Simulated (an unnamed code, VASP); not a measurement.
One calculation of Ag4SnO4, two programs

```
Ag Sn O
1.0
     0.00000    5.68747    5.68747
     5.68747    0.00000    5.68747
     5.68747    5.68747    0.00000
Ag Sn O
8 2 8
Direct
  0.36600 0.36600 0.36600
  0.36600 0.36600 0.90200
  0.36600 0.90200 0.36600
  0.90200 0.36600 0.36600
  0.88400 0.88400 0.34800
  0.88400 0.88400 0.88400
  0.88400 0.34800 0.88400
  0.34800 0.88400 0.88400
  0.50000 0.50000 0.50000
  0.75000 0.75000 0.75000
  0.09005 0.09005 0.09005
  0.09005 0.09005 0.72984
  0.09005 0.72984 0.09005
  0.72984 0.09005 0.09005
  0.15995 0.15995 0.52016
  0.15995 0.15995 0.15995
  0.15995 0.52016 0.15995
  0.52016 0.15995 0.15995
```

Alike in both runs: functional PBE; k mesh 6 × 6 × 6; occupations gaussian, width 0.1 eV; no spin polarisation.

The unnamed code relaxed the structure, and its values are those at the end. VASP's run is a single point on that final structure, the one shown.

|  | VASP | unnamed code |
| --- | --- | --- |
| version | VASP 6.6.1 | unnamed code |
| potentials or method | VASP PAW PBE potentials, release 64 (Ag, Sn_d, O) | scalar-relativistic, plane waves, PAW |
| plane-wave cutoff (eV) | 520 | 420 |
| valence electrons in the cell | 164 | 228 |

The unnamed code gave:

* gap on the k mesh at the Fermi level (eV): none
* pressure (GPa): 0.0
* rms of the force components (eV/Å): 0.005

**Question.** What did VASP give for the same quantities?

**Answer.** gap on the k mesh at the Fermi level (eV): none; pressure (GPa): 0.1; rms of the force components (eV/Å): 0.109.

A gap of «none» marks a metal or a gap that the smearing closes. VASP's potentials hold 164 valence electrons a cell and the unnamed code's 228, so a difference there can come from the potentials and not from the codes.

How long it took:

|  | unnamed code | VASP |
| --- | --- | --- |
| wall time | 116 s | not given |
| run on | 1 thread | 1 core |
| processor | AMD EPYC 9R14 (Zen 4) | AMD EPYC 9R45 (Zen 5) |
| launch command | `dft run input.yaml --threads 1 --pin off --max-ram 2560MiB --backend cpu --events-out ev --progress --plain --runs-dir out` | `mpirun -np 1 vasp_std > vasp.out` |

Each run was timed once on a host shared with other jobs, which can slow it. The unnamed code's time covers its whole relaxation, of 4 steps. The unnamed code was a development build. These times show the scale of the cost.
